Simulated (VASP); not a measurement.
# Si2SnB3 (P3m1) in VASP: a series of runs, part 2 of 2

VASP 6.6.1.

### 3 Single point, PBE

This run uses another cell than the first one, of 14.71 Å³/atom.

INCAR reads:

```
  PREC = Accurate
  ENCUT = 520
  EDIFF = 1E-6
  ISMEAR = 0
  SIGMA = 0.2
  LREAL = False
  LASPH = True
  NELM = 80
  ALGO = Normal
  ISIF = 2
  LWAVE = False
  LCHARG = False
  GGA = PE
  NBANDS = 24
```

KPOINTS reads:

```
Automatic mesh
0
Gamma
  6 6 2
```

POSCAR reads:

```
Si2SnB3
1.0
    3.4263900116      0.0000000000      0.0000000000
   -1.7131950058      2.9673407933      0.0000000000
    0.0000000000      0.0000000000      8.6797219452
Si Sn B
2 1 3
Direct
    0.3333333333      0.6666666667      0.3432205278
    0.6666666667      0.3333333333      0.6476430120
    0.0000000000      0.0000000000      0.0176415517
    0.0000000000      0.0000000000      0.2799848108
    0.6666666667      0.3333333333      0.8783554061
    0.3333333333      0.6666666667      0.5831546916
```

Potentials or basis: VASP PAW PBE potentials, release 64 (Si, Sn_d, B).

Command:

```sh
> cat potpaw_PBE.64/Si/POTCAR potpaw_PBE.64/Sn_d/POTCAR potpaw_PBE.64/B/POTCAR > POTCAR
> mpirun -np 1 vasp_std > vasp.out
```

OUTCAR:

```text
PREC = Accurate
   ENCUT = 520
   EDIFF = 1E-6
   ISMEAR = 0
   LREAL = False
   LASPH = True
   NELM = 80
   ISIF = 2
   GGA = PE

 ion  position               nearest neighbor table
   1  0.333  0.667  0.343-   4 2.05   4 2.05   4 2.05   6 2.08   3 3.45   3 3.45   3 3.45
   2  0.667  0.333  0.648-   5 2.00   6 2.06   6 2.06   6 2.06
   3  0.000  0.000  0.018-   4 2.28   5 2.32   5 2.32   5 2.32   1 3.45   1 3.45   1 3.45
   4  0.000  0.000  0.280-   1 2.05   1 2.05   1 2.05   3 2.28
   5  0.667  0.333  0.878-   2 2.00   3 2.32   3 2.32   3 2.32
[... 574 lines left out ...]
  -------------------------------------------------------------------------------------
  Total       -0.0256675     -0.0256675      0.3661909      0.0000000      0.0000000      0.0000000
  in kB       -0.4659981     -0.4659981      6.6482611      0.0000000      0.0000000      0.0000000
  external PRESSURE =       1.9054216 kB  Pullay stress =       0.0000000 kB

 VOLUME and BASIS-vectors are now :
 -----------------------------------------------------------------------------
  energy-cutoff  :      520.00
  volume of cell :       88.25
      direct lattice vectors                 reciprocal lattice vectors
     3.426390012  0.000000000  0.000000000     0.291852357  0.168501037  0.000000000
    -1.713195006  2.967340793  0.000000000     0.000000000  0.337002073  0.000000000
     0.000000000  0.000000000  8.679721945     0.000000000  0.000000000  0.115211064

 POSITION                                       TOTAL-FORCE (eV/Angst)
 -----------------------------------------------------------------------------------
     -0.00000      1.97823      2.97906        -0.000000      0.000000     -0.016791
      1.71320      0.98911      5.62136        -0.000000     -0.000000      0.031167
      0.00000      0.00000      0.15312         0.000000     -0.000000     -0.014203
      0.00000      0.00000      2.43019         0.000000      0.000000     -0.021140
      1.71320      0.98911      7.62388        -0.000000      0.000000     -0.037711
     -0.00000      1.97823      5.06162        -0.000000     -0.000000      0.058678
 -----------------------------------------------------------------------------------
    total drift:                                0.000000     -0.000000     -0.000241

  FREE ENERGIE OF THE ION-ELECTRON SYSTEM (eV)
  ---------------------------------------------------
  free  energy   TOTEN  =       -31.6196148445 eV

  energy  without entropy=      -31.5618782446  energy(sigma->0) =      -31.59074654
```

OSZICAR:

```text
N       E                     dE             d eps       ncg     rms          rms(c)
DAV:   1     0.193384292864E+03    0.19338E+03   -0.13276E+04   672   0.142E+03
DAV:   2    -0.132357246253E+02   -0.20662E+03   -0.18998E+03   728   0.374E+02
DAV:   3    -0.334348372574E+02   -0.20199E+02   -0.19577E+02   864   0.982E+01
DAV:   4    -0.340950456786E+02   -0.66021E+00   -0.65753E+00   848   0.183E+01
DAV:   5    -0.341145994607E+02   -0.19554E-01   -0.19549E-01   920   0.331E+00    0.914E+00
DAV:   6    -0.319969103162E+02    0.21177E+01   -0.70026E+00  1032   0.164E+01    0.480E+00
DAV:   7    -0.316826549241E+02    0.31426E+00   -0.29444E+00   896   0.771E+00    0.304E+00
DAV:   8    -0.316255850221E+02    0.57070E-01   -0.61252E-01   800   0.366E+00    0.121E+00
DAV:   9    -0.316198865059E+02    0.56985E-02   -0.76735E-02   936   0.166E+00    0.448E-01
DAV:  10    -0.316194775889E+02    0.40892E-03   -0.12638E-02   832   0.604E-01    0.194E-01
DAV:  11    -0.316195594437E+02   -0.81855E-04   -0.16307E-03   920   0.263E-01    0.667E-02
DAV:  12    -0.316195927701E+02   -0.33326E-04   -0.24635E-04   864   0.810E-02    0.416E-02
DAV:  13    -0.316196148263E+02   -0.22056E-04   -0.57360E-05   872   0.402E-02    0.126E-02
DAV:  14    -0.316196148445E+02   -0.18250E-07   -0.79610E-06   840   0.212E-02
   1 F= -.31619615E+02 E0= -.31590747E+02  d E =-.577366E-01
```

It took 23 s on 1 thread of AMD EPYC 9R45 (Zen 5), shared host; peak memory 0.19 GiB.

What came out:

- Free energy: -31.6196 eV
- Pressure: 0.2 GPa
- Largest force: 0.059 eV/Å
- Band gap on the k mesh: zero (an odd number of electrons rules out a gap without spin polarisation)

Forces in eV/Å, atoms in the order of the input:
```
Si   0.000  0.000 -0.017
Si   0.000  0.000  0.031
Sn   0.000  0.000 -0.014
B    0.000  0.000 -0.021
B    0.000  0.000 -0.038
B    0.000  0.000  0.059
```

Stress tensor (GPa, compression positive):
```
-0.05  0.00  0.00
 0.00 -0.05  0.00
 0.00  0.00  0.66
```

Levels at points of the mesh, in eV from the Fermi level:
```csv
k point,band 13,band 14,band 15,band 16,band 17,band 18
"(0.00, 0.00, 0.00)",0.84,0.84,1.52,2.19,2.19,4.43
"(0.50, 0.00, 0.00)",-1.71,-1.45,-1.12,-0.46,0.24,2.18
"(0.00, 0.00, 0.50)",0.28,1.01,1.01,2.01,2.01,4.98
"(0.50, 0.00, 0.50)",-2.68,-1.55,-0.95,0.30,0.69,3.13
```

Caveat: the k points lie up to 0.36 Å⁻¹ apart, too coarse for converged energies and pressures of a metal; spin-orbit coupling is left out, which moves the levels of the heavy elements; an odd number of electrons without spin polarisation forces a metal; a magnetic or distorted state may lie lower.
